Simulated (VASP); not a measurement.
# HPt12F in VASP: single point with PBE+D3(BJ)

Aim: the single point of HPt12F with PBE+D3(BJ).

Everything below comes from runs of VASP 6.6.1. Logs are shortened: lines on timing, memory, paths and dates and some standing lists are left out, and cuts for length are marked.

## (1) The cell of the first run

The cell holds a slab with vacuum, 14 atoms: a = 5.544 Å, b = 5.544 Å, c = 16.526 Å, α = 90.00°, β = 90.00°, γ = 60.00°.

## (2) Single point, PBE+D3(BJ)

INCAR

```
SYSTEM = HPt12F
ALGO = Normal
EDIFF = 1E-6
ENCUT = 520
GGA = PE
ISIF = 2
ISMEAR = 0
IVDW = 12
LASPH = .True.
LCHARG = .False.
LREAL = .False.
LWAVE = .False.
NBANDS = 77
NELM = 60
PREC = Accurate
SIGMA = 0.15
```

KPOINTS

```
k-points
0
Gamma
  4 4 1
  0 0 0
```

POSCAR

```
HPt12F
1.0
    5.5437170000      0.0000000000      0.0000000000
    2.7718590000      4.8010000000      0.0000000000
    0.0000000000      0.0000000000     16.5264260000
Pt F H
12 1 1
Direct
    0.1666667000      0.1666667000      0.0605092000
    0.6666667000      0.1666667000      0.0605092000
    0.1666667000      0.6666667000      0.0605092000
    0.6666667000      0.6666667000      0.0605092000
   -0.1673458302      0.3324754441      0.2002395154
    0.3327510341      0.3321324243      0.2001672659
   -0.1670643628      0.8323325498      0.2003366330
    0.3330843570      0.8320649627      0.2002290868
   -0.0011642769     -0.0023367193      0.3402952093
    0.4978709834     -0.0022006037      0.3399404669
   -0.0010121566      0.4967076421      0.3399451654
    0.4987182587      0.4975255020      0.3400538250
    0.8139318007      0.8205748274      0.5194787197
    0.8752286171      0.8791670800      0.4739878680
```

Potentials or basis: VASP PAW PBE potentials, release 64 (Pt, F, H).

The run is started by

```sh
cat potpaw_PBE.64/Pt/POTCAR potpaw_PBE.64/F/POTCAR potpaw_PBE.64/H/POTCAR > POTCAR
mpirun -np 1 vasp_std > vasp.out
```

OUTCAR:

```text
SYSTEM = HPt12F
   EDIFF = 1E-6
   ENCUT = 520
   GGA = PE
   ISIF = 2
   ISMEAR = 0
   IVDW = 12
   LASPH = .True.
   LREAL = .False.
   NELM = 60
   PREC = Accurate
 IVDW          = 12

 ion  position               nearest neighbor table
   1  0.167  0.167  0.061-   4 2.77   4 2.77   2 2.77   2 2.77   3 2.77   3 2.77   6 2.80   5 2.81
                             8 2.81
   2  0.667  0.167  0.061-   3 2.77   3 2.77   1 2.77   1 2.77   4 2.77   4 2.77   5 2.81   6 2.81
                             7 2.81
   3  0.167  0.667  0.061-   2 2.77   2 2.77   4 2.77   4 2.77   1 2.77   1 2.77   8 2.81   6 2.81
                             7 2.81
   4  0.667  0.667  0.061-   1 2.77   1 2.77   3 2.77   3 2.77   2 2.77   2 2.77   7 2.81   8 2.81
                             5 2.81
   5  0.833  0.332  0.200-   8 2.77   6 2.77   7 2.77   7 2.77   6 2.77   8 2.77  11 2.80   2 2.81
                             1 2.81   4 2.81  12 2.81   9 2.82
   6  0.333  0.332  0.200-   8 2.77   5 2.77   7 2.77   7 2.77   5 2.77   8 2.77   1 2.80  12 2.81
                             2 2.81  11 2.81   3 2.81  10 2.81
   7  0.833  0.832  0.200-   8 2.77   6 2.77   5 2.77   5 2.77   6 2.77   8 2.77   9 2.81   4 2.81
                             3 2.81  10 2.81   2 2.81  11 2.81
   8  0.333  0.832  0.200-   5 2.77   6 2.77   7 2.77   7 2.77   6 2.77   5 2.77  10 2.80   3 2.81
                             4 2.81   1 2.81  12 2.81   9 2.82
   9  0.999  0.998  0.340-  10 2.77  11 2.77  12 2.77  12 2.77  11 2.78  10 2.78   7 2.81   8 2.82
                             5 2.82
  10  0.498  0.998  0.340-  11 2.77   9 2.77  12 2.77  12 2.77   9 2.78  11 2.78   8 2.80   7 2.81
                             6 2.81
  11  0.999  0.497  0.340-  10 2.77   9 2.77  12 2.77  12 2.77   9 2.78  10 2.78   5 2.80   6 2.81
                             7 2.81
  12  0.499  0.498  0.340-  10 2.77  11 2.77   9 2.77   9 2.77  11 2.77  10 2.77   6 2.81   5 2.81
                             8 2.81
  13  0.814  0.821  0.519-  14 0.95
  14  0.875  0.879  0.474-  13 0.95

  LATTYP: Found a hexagonal cell.
 ALAT       =     5.5437174636
 C/A-ratio  =     2.9811089957

  Lattice vectors:

 A1 = (  -2.7718590000,  -4.8010000000,   0.0000000000)
 A2 = (   5.5437170000,   0.0000000000,   0.0000000000)
 A3 = (   0.0000000000,   0.0000000000,  16.5264260000)

Analysis of symmetry for initial positions (statically):
=====================================================================
 Subroutine PRICEL returns:
 Original cell was already a primitive cell.

 Routine SETGRP: Setting up the symmetry group for a
 hexagonal supercell.

 Subroutine GETGRP returns: Found  1 space group operations
 (whereof  1 operations were pure point group operations)
 out of a pool of 24 trial point group operations.

The static configuration has the point symmetry C_1 .

Analysis of symmetry for dynamics (positions and initial velocities):
=====================================================================
 Subroutine PRICEL returns:
 Original cell was already a primitive cell.

 Routine SETGRP: Setting up the symmetry group for a
 hexagonal supercell.

 Subroutine GETGRP returns: Found  1 space group operations
 (whereof  1 operations were pure point group operations)
 out of a pool of 24 trial point group operations.

The dynamic configuration has the point symmetry C_1 .

 Subroutine INISYM returns: Found  1 space group operations
 (whereof  1 operations are pure point group operations),
 and found     1 'primitive' translations

----------------------------------------------------------------------------------------

                                     Primitive cell

  volume of cell :     439.8572

  direct lattice vectors                    reciprocal lattice vectors
     5.543717000  0.000000000  0.000000000     0.180384388 -0.104144989  0.000000000
     2.771859000  4.801000000  0.000000000     0.000000000  0.208289940  0.000000000
     0.000000000  0.000000000 16.526426000     0.000000000  0.000000000  0.060509151

  length of vectors
     5.543717000  5.543717464 16.526426000     0.208289957  0.208289940  0.060509151

  position of ions in fractional coordinates (direct lattice)
     0.166666700  0.166666700  0.060509200
[... 44 lines left out ...]
     0.000000000  0.000000000  0.060509151     0.000000000  0.000000000  1.000000000

  Length of vectors
     0.052072489  0.052072485  0.060509151

  Shift w.r.t. Gamma in fractional coordinates (k-lattice)
     0.000000000  0.000000000  0.000000000

 Subroutine IBZKPT returns following result:
 ===========================================

 Found     10 irreducible k-points:

 Following reciprocal coordinates:
            Coordinates               Weight
  0.000000  0.000000  0.000000      1.000000
  0.250000 -0.000000  0.000000      2.000000
  0.250000  0.250000  0.000000      2.000000
  0.000000  0.250000  0.000000      2.000000
  0.500000 -0.000000  0.000000      1.000000
  0.500000  0.500000  0.000000      1.000000
  0.000000  0.500000  0.000000      1.000000
  0.500000  0.250000  0.000000      2.000000
  0.250000  0.500000  0.000000      2.000000
 -0.250000  0.250000  0.000000      2.000000
   k-points           NKPTS =     10   k-points in BZ     NKDIM =     10   number of bands    NBANDS=     77
   number of dos      NEDOS =    301   number of ions     NIONS =     14
   total plane-waves  NPLWV = 222264
   dimension x,y,z NGX =    42 NGY =   42 NGZ =  126
   dimension x,y,z NGXF=    84 NGYF=   84 NGZF=  252
   ions per type =              12   1   1
   NGX,Y,Z   is equivalent  to a cutoff of  12.60, 12.60, 12.67 a.u.
   NGXF,Y,Z  is equivalent  to a cutoff of  25.19, 25.19, 25.35 a.u.
 SYSTEM =  HPt12F
   PREC   = accura    normal or accurate (medium, high low for compatibility)
   ISTART =      0    job   : 0-new  1-cont  2-samecut
   ICHARG =      2    charge: 1-file 2-atom 10-const
   ISPIN  =      1    spin polarized calculation?
   LNONCOLLINEAR =      F non collinear calculations
   LSORBIT =      F    spin-orbit coupling
   LASPH  =      T    aspherical Exc in radial PAW
   ENCUT  =  520.0 eV  38.22 Ry    6.18 a.u.  10.31 10.31 30.73*2*pi/ulx,y,z
   NELM   =     60;   NELMIN=  2; NELMDL= -5     # of ELM steps
   EDIFF  = 0.1E-05   stopping-criterion for ELM
   LREAL  =      F    real-space projection
   EDIFFG = 0.1E-04   stopping-criterion for IOM
   NSW    =      0    number of steps for IOM
   IBRION =     -1    ionic relax: 0-MD 1-quasi-New 2-CG
   NFREE  =      0    steps in history (QN), initial steepest desc. (CG)
   ISIF   =      2    stress and relaxation
   ISYM   =      2    0-nonsym 1-usesym 2-fastsym
   POTIM  = 0.5000    time-step for ionic-motion
   TEBEG  =    0.0;   TEEND  =   0.0 temperature during run
   PSTRESS=    0.0 pullay stress
   NELECT =     128.0000    total number of electrons
   NUPDOWN=      -1.0000    fix difference up-down
   EMIN   =  10.00;   EMAX   =-10.00  energy-range for DOS
   EFERMI =   0.00;   METHOD = LEGACY
   ISMEAR =     0;   SIGMA  =   0.15  broadening in eV -4-tet -1-fermi 0-gaus
   EFERMI_NEDOS =   21; number of points for ismear=-14 and -15
   IALGO  =     38    algorithm
   IMIX   =      4    mixing-type and parameters
     AMIX     =   0.40;   BMIX     =  1.00
     AMIX_MAG =   1.60;   BMIX_MAG =  1.00
  volume/ion in A,a.u.               =      31.42       212.02
  Fermi-wavevector in a.u.,A,eV,Ry     =   1.084861  2.050091 16.013026  1.176924
  Thomas-Fermi vector in A             =   2.220961
   LORBIT       =      0    0 simple, 1 ext, 2 COOP (PROOUT), +10 PAW based schemes
   GGA     = PE    functional components
   LHFCALC =     F    Hartree Fock is set to
   AEXX    =    0.0000 exact exchange contribution
   IVDW    =    12    specifies the selected vdW correction
   LEPSILON=     F    determine dielectric tensor
   LRPA    =     F    only Hartree local field effects (RPA)
 non-spin polarized calculation
 Gauss-broadening in eV      SIGMA  =   0.15
  energy-cutoff  :      520.00
  volume of cell :      439.86
 maximum number of plane-waves:     11863
 NGX is ok and might be reduce to    42

 number of electron     128.0000004 magnetization

 Free energy of the ion-electron system (eV)
  ---------------------------------------------------
  ext. energy  EPLUGINS =         0.00000000
  ---------------------------------------------------
  free energy    TOTEN  =       -76.23526515 eV

  energy without entropy =      -75.95813338  energy(sigma->0) =      -76.09669927

 E-fermi :   1.0171     XC(G=0):  -7.0354

 val. band max:        1.0159115898   @ k =   0.5000   0.5000   0.0000
 cond. band min:       1.0183231007   @ k =   0.5000   0.5000   0.0000
 fundamental gap:      0.0024115109
 Fermi energy:         1.0170901168

 k-point     1 :       0.0000    0.0000    0.0000
  band No.  band energies     occupation
      1     -22.5485      2.00000
      2      -8.0600      2.00000
      3      -6.4483      2.00000
      4      -6.0056      2.00000
      5      -5.8269      2.00000
      6      -5.4064      2.00000
[... 779 lines left out ...]
     75       5.6436      0.00000
     76       5.7195      0.00000
 [bands above 76 left out]

------------------------ aborting loop because EDIFF is reached ----------------------------------------

 Edisp (eV)   -6.31839

 E8    (eV) :    -2.9915

  FORCE on cell =-STRESS in cart. coord.  units (eV):
  Direction    XX          YY          ZZ          XY          YZ          ZX
  --------------------------------------------------------------------------------------
  -------------------------------------------------------------------------------------
  Total     -16.66975   -16.70166    -0.80295     0.02379    -0.07132    -0.14362
  in kB     -60.71946   -60.83571    -2.92475     0.08665    -0.25979    -0.52312
  external pressure =      -41.49 kB  Pullay stress =        0.00 kB

 VOLUME and BASIS-vectors are now :
 -----------------------------------------------------------------------------
  energy-cutoff  :      520.00
  volume of cell :      439.86
      direct lattice vectors                 reciprocal lattice vectors
     5.543717000  0.000000000  0.000000000     0.180384388 -0.104144989  0.000000000
     2.771859000  4.801000000  0.000000000     0.000000000  0.208289940  0.000000000
     0.000000000  0.000000000 16.526426000     0.000000000  0.000000000  0.060509151

 POSITION                                       TOTAL-FORCE (eV/Angst)
 -----------------------------------------------------------------------------------
      1.38593      0.80017      1.00000        -0.001141     -0.000646      0.030529
      4.15779      0.80017      1.00000         0.001309     -0.003227      0.036011
      2.77186      3.20067      1.00000        -0.002048      0.001919      0.036000
      5.54372      3.20067      1.00000         0.009416      0.004354     -0.003286
      5.53757      1.59621      3.30924        -0.003224     -0.000006      0.001672
      2.76530      1.59457      3.30805         0.003664      0.003253      0.004267
      6.92467      3.99603      3.31085         0.001914      0.000514      0.003794
      4.15289      3.99474      3.30907        -0.002326     -0.004013      0.002756
      8.30264      4.78978      5.62386        -0.002350     -0.000955     -0.023853
      5.52582      4.79043      5.61800        -0.001966      0.000712     -0.028518
      6.91491      2.38469      5.61808        -0.000097     -0.000996     -0.027970
      4.14382      2.38862      5.61987        -0.001796      0.000187     -0.028705
      6.78673      3.93958      8.58513        -0.136892     -0.076094      0.199753
      7.28895      4.22088      7.83333         0.135536      0.074998     -0.202449
 -----------------------------------------------------------------------------------
    total drift:                                0.000615      0.000328     -0.001057

  FREE ENERGIE OF THE ION-ELECTRON SYSTEM (eV)
  ---------------------------------------------------
  free  energy   TOTEN  =       -82.5536512028 eV

  energy  without entropy=      -82.2765194287  energy(sigma->0) =      -82.41508532
```

Run time: 13 min. Hardware: 1 thread of Intel Xeon Platinum 8488C (Sapphire Rapids), shared host; peak memory 0.66 GiB.

Results:

```
Free energy                : -82.5537 eV
Largest force              : 0.255 eV/Å
Band gap on the k mesh     : zero (bands 64 and 65 overlap by 0.68 eV)
Dispersion energy per atom : -0.451 eV
```

Forces on the atoms (eV/Å):
```
Pt  -0.001 -0.001  0.031
Pt   0.001 -0.003  0.036
Pt  -0.002  0.002  0.036
Pt   0.009  0.004 -0.003
Pt  -0.003  0.000  0.002
Pt   0.004  0.003  0.004
Pt   0.002  0.001  0.004
Pt  -0.002 -0.004  0.003
Pt  -0.002 -0.001 -0.024
Pt  -0.002  0.001 -0.029
Pt   0.000 -0.001 -0.028
Pt  -0.002  0.000 -0.029
F   -0.137 -0.076  0.200
H    0.136  0.075 -0.202
```

Caveat: there is no dipole correction, which matters where the two faces differ; spin-orbit coupling is left out, which moves the levels of the heavy elements.
